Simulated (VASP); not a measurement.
Re:

```
CELL_PARAMETERS angstrom
-1.55640 1.55640 1.55640
1.55640 -1.55640 1.55640
1.55640 1.55640 -1.55640
ATOMIC_POSITIONS crystal
Re 0.00000 0.00000 0.00000
```

This isn't the form of Re at room conditions, which is hcp.

Base run:

| Quantity | Value |
| --- | --- |
| Program | VASP 6.6.1 |
| Functional | r2SCAN |
| Potentials or basis | VASP PAW PBE potentials, release 64 (Re) |
| Cutoff | 660 eV |
| k mesh | 18 × 18 × 18 |
| Occupations | gaussian, width 0.05 eV |
| Spin | no spin polarisation |

Its results: band gap on the k mesh zero (an odd number of electrons rules out a gap without spin polarisation); pressure -5.7 GPa.

Problem. The run is repeated on the same cell with these changes: functional from r2SCAN to PBE; cutoff from 660 eV to 600 eV; k mesh from 18 × 18 × 18 to 8 × 8 × 8. What comes out?

Solution. Band gap on the k mesh zero (an odd number of electrons rules out a gap without spin polarisation); pressure -0.3 GPa.

Several settings changed at once.

Caveats: spin-orbit coupling is left out, which moves the levels of the heavy elements; the cell stands under tension (at least some runs); the PAW data sets were made with another functional, which shifts forces and pressure a little (at least some runs).

Wall times: PBE single point, 5.6 s on one MPI rank of Intel Xeon (Emerald Rapids); r2SCAN single point, 1.7 min on one MPI rank of Intel Xeon 8481C. Launch command: `mpirun -np 1 vasp_std > vasp.out`. This isn't a like-for-like benchmark. The hosts were shared with other jobs, which can slow a run.
